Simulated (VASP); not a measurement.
Write the native input for VASP 6.6.1 that does the following.

```yaml
Task: single point
Functional: PBE
Potentials_or_basis: VASP PAW PBE potentials, release 64 (P, W_sv)
Cutoff: 500 eV
k_mesh: 6 × 6 × 6
Occupations: gaussian, width 0.1 eV
Spin: no spin polarisation
Dipole_correction: no
Further_INCAR_settings: ALGO = Normal; EDIFF = 1e-06; NBANDS = 22
```

The structure of P3W lies in POSCAR:

```
P3W
1.0
   -2.1417987758      2.1417987758      3.0291721363
    2.1417987758     -2.1417987758      3.0291721363
    2.1417987758      2.1417987758     -3.0291721363
P W
3 1
Direct
    0.5000000000      0.5000000000      0.0000000000
    0.2500000000      0.7500000000      0.5000000000
    0.7500000000      0.2500000000      0.5000000000
    0.0000000000      0.0000000000      0.0000000000
```

These files were run (other wordings do the same):

INCAR

```
SYSTEM = P3W
PREC = Accurate
ENCUT = 500
EDIFF = 1E-6
ISMEAR = 0
SIGMA = 0.1
LREAL = .FALSE.
LASPH = .TRUE.
NELM = 120
ALGO = Normal
ISIF = 2
LWAVE = .FALSE.
LCHARG = .TRUE.
GGA = PE
LELF = .TRUE.
LVHAR = .TRUE.
NBANDS = 22
GGA_COMPAT = .FALSE.
```

KPOINTS

```
regular mesh
0
G
  6 6 6
  0 0 0
```

Potentials or basis: VASP PAW PBE potentials, release 64 (P, W_sv).

Launch:

```sh
$ cat potpaw_PBE.64/P/POTCAR potpaw_PBE.64/W_sv/POTCAR > POTCAR
$ mpirun -np 1 vasp_std > vasp.out
```

It gave:

| Item | Value |
| --- | --- |
| Pressure | 0.1 GPa |
| Band gap on the k mesh | zero (an odd number of electrons rules out a gap without spin polarisation) |

Caveat: spin-orbit coupling is left out, which moves the levels of the heavy elements; an odd number of electrons without spin polarisation forces a metal; a magnetic or distorted state may lie lower.

It took 23 s on 1 thread of Intel Xeon 8481C (shared host), peak memory 0.19 GiB.
